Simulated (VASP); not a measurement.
K3Zn2As4, 9 atoms in the cell. The typed cell holds 9 atoms: a = 4.531 Å, b = 8.794 Å, c = 7.311 Å, α = 68.03°, β = 89.54°, γ = 104.43°. 

```yaml
Program: VASP 6.6.1
Task: single point
Functional: r2SCAN
Potentials_or_basis: VASP PAW PBE potentials, release 64 (K_sv, Zn, As)
Cutoff: 520 eV
k_mesh: 4 × 3 × 3, shifted
Occupations: fermi-dirac, width 0.01 eV
Spin: no spin polarisation
Dipole_correction: no
Further_INCAR_settings: ALGO = Normal; EDIFF = 1e-07; NBANDS = 46
```

Potentials or basis: VASP PAW PBE potentials, release 64 (K_sv, Zn, As).

The run is started by

```console
$ cat potpaw_PBE.64/K_sv/POTCAR potpaw_PBE.64/Zn/POTCAR potpaw_PBE.64/As/POTCAR > POTCAR
$ cp INCAR.step1 INCAR
$ mpirun -np 1 vasp_std > vasp.out
$ cp INCAR.step2 INCAR
$ mpirun -np 1 vasp_std > vasp.out
```

Hardware: 1 thread of AMD EPYC 9R45 96-Core Processor (Zen 5), with other jobs on the host.

Estimate the wall time of this run.

Wall time 12 min on 1 thread of AMD EPYC 9R45 96-Core Processor (Zen 5), with other jobs on the host, peak memory 0.46 GiB. Counts: k points 18.
